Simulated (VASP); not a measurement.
AlP3:

```
Al P
1.0
     5.97448    0.00000    0.00000
    -2.98724    5.17405    0.00000
     0.00000    0.00000    5.81665
Al P
2 6
Direct
  0.00000 0.00000 0.00000
  0.00000 0.00000 0.50000
  0.26000 0.00000 0.25000
  0.26000 0.26000 0.75000
  0.00000 0.26000 0.25000
  0.74000 0.00000 0.75000
  0.74000 0.74000 0.25000
  0.00000 0.74000 0.75000
```

- Program: VASP 6.6.1
- Task: relaxation of cell and atoms
- Functional: PBE
- Potentials or basis: VASP PAW PBE potentials, release 64 (Al, P)
- Cutoff: 500 eV
- k mesh: 3 × 3 × 4
- Occupations: gaussian, width 0.1 eV
- Spin: no spin polarisation

At the start: pressure 23.7 GPa; volume 22.48 Å³/atom.

Problem. How do energy, volume and symmetry change on relaxing?

Solution. Over 13 steps the energy falls by 1233.6 meV/atom and the volume is 25.18 Å³/atom (+12.0 %); space group P6_3/mcm (No. 193, to 0.1 Å) before and after.

The path:
| step | energy change (eV) | largest force (eV/Å) | pressure (GPa) | volume (Å³) |
| --- | --- | --- | --- | --- |
| 1 | 0.0000 | 3.0342 | 23.71 | 179.81 |
| 2 | -3.4596 | 2.8932 | -10.00 | 276.09 |
| 3 | -5.5401 | 2.0063 | -3.68 | 230.16 |
| 4 | -8.7166 | 1.9402 | -5.87 | 224.51 |
| 5 | -9.2285 | 1.5515 | -5.91 | 220.78 |
| 6 | -9.3906 | 1.4411 | -5.29 | 218.78 |
| 7 | -9.3948 | 0.7038 | -4.06 | 214.31 |
| 8 | -9.4524 | 1.0891 | -5.11 | 216.97 |
| 9 | -9.4412 | 1.2326 | -5.19 | 217.66 |
| 10 | -9.4150 | 2.0250 | 6.50 | 189.69 |
| 11 | -9.8488 | 0.1027 | -0.37 | 202.85 |
| 12 | -9.8489 | 0.1364 | -0.25 | 202.56 |
| 13 | -9.8690 | 0.0164 | 0.00 | 201.46 |

Final structure:
```yaml
crystal:
  lattice:
    - [5.39016, 0.00000, 0.00000]
    - [-2.69508, 4.66802, 0.00000]
    - [0.00000, 0.00000, 8.00675]
  atoms:
    - { symbol: Al, position: [0.00000, 0.00000, 0.00000] }
    - { symbol: Al, position: [0.00000, 0.00000, 0.50000] }
    - { symbol: P, position: [0.25013, 0.00000, 0.25000] }
    - { symbol: P, position: [0.25013, 0.25013, 0.75000] }
    - { symbol: P, position: [0.00000, 0.25013, 0.25000] }
    - { symbol: P, position: [0.74987, 0.00000, 0.75000] }
    - { symbol: P, position: [0.74987, 0.74987, 0.25000] }
    - { symbol: P, position: [0.00000, 0.74987, 0.75000] }
```

Caveat: the k points lie up to 0.45 Å⁻¹ apart in the final cell; a cell axis changed by over 15 % at a fixed basis, so the end point is rough.

Time and hardware: the PBE cell relaxation behind this (8 atoms in its input) took 7.6 min on one MPI rank of Intel Xeon 8481C. Launch command: `mpirun -np 1 vasp_std > vasp.out`. The host was shared, so the time is rough.
